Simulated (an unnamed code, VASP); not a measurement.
## One calculation of GaSb, two programs

```
Sb Ga
1.0
    -1.55590    2.67500    2.89331
     1.55590   -2.67500    2.89331
     1.55590    2.67500   -2.89331
Sb Ga
1 1
Cartesian
  0.0000 0.0000 2.8933
  0.0000 0.0000 0.0000
```

Alike in both runs: task single point; functional PBE-based screened hybrid with a share of 0.25 of exact exchange and HFSCREEN = 0.4; k mesh 5 × 5 × 5; occupations fermi-dirac, width 0.05 eV; no spin polarisation.

|  | VASP | unnamed code |
| --- | --- | --- |
| version | VASP 6.6.1 | unnamed code |
| potentials or method | VASP PAW PBE potentials, release 64 (Sb, Ga_d) | unnamed-code PAW |
| plane-wave cutoff (eV) | 520 | 420 |
| valence electrons in the cell | 18 | 28 |

VASP gave:

```
gap on the k mesh at the Fermi level (eV)                     : none
pressure (GPa)                                                : -1.6
traceless stress, the component that is largest in VASP (GPa) : 2.83
```

Problem. What did the unnamed code give for the same quantities?

Solution. gap on the k mesh at the Fermi level (eV): none; pressure (GPa): -1.2; traceless stress, the component that is largest in VASP (GPa): 2.93.

VASP's potentials were made for PBE, not for PBE-based screened hybrid. A gap of «none» marks a metal or a gap that the smearing closes. With one functional, cell and mesh, what is left measures potentials, basis and numerics. VASP's potentials hold 18 valence electrons a cell and the unnamed code's 28, so a difference there can come from the potentials and not from the codes.

The k mesh is coarse, so the values compare programs but aren't converged. Neither program's run includes spin-orbit coupling.

Cost of the runs:

|  | VASP | unnamed code |
| --- | --- | --- |
| wall time | not given | 14 s |
| run on | 1 core | 2 threads |
| processor | Intel Xeon 8259CL | AMD EPYC 7R13 (Zen 3) |
| GPUs | none | 1 NVIDIA H100 GPU |
| launch command | `mpirun -np 1 vasp_std > vasp.out` | not recorded |

Each time is that of a single run on a shared host, so it is rough. A run may also have computed things that aren't shown. The unnamed code was a development build. These times show the scale of the cost.
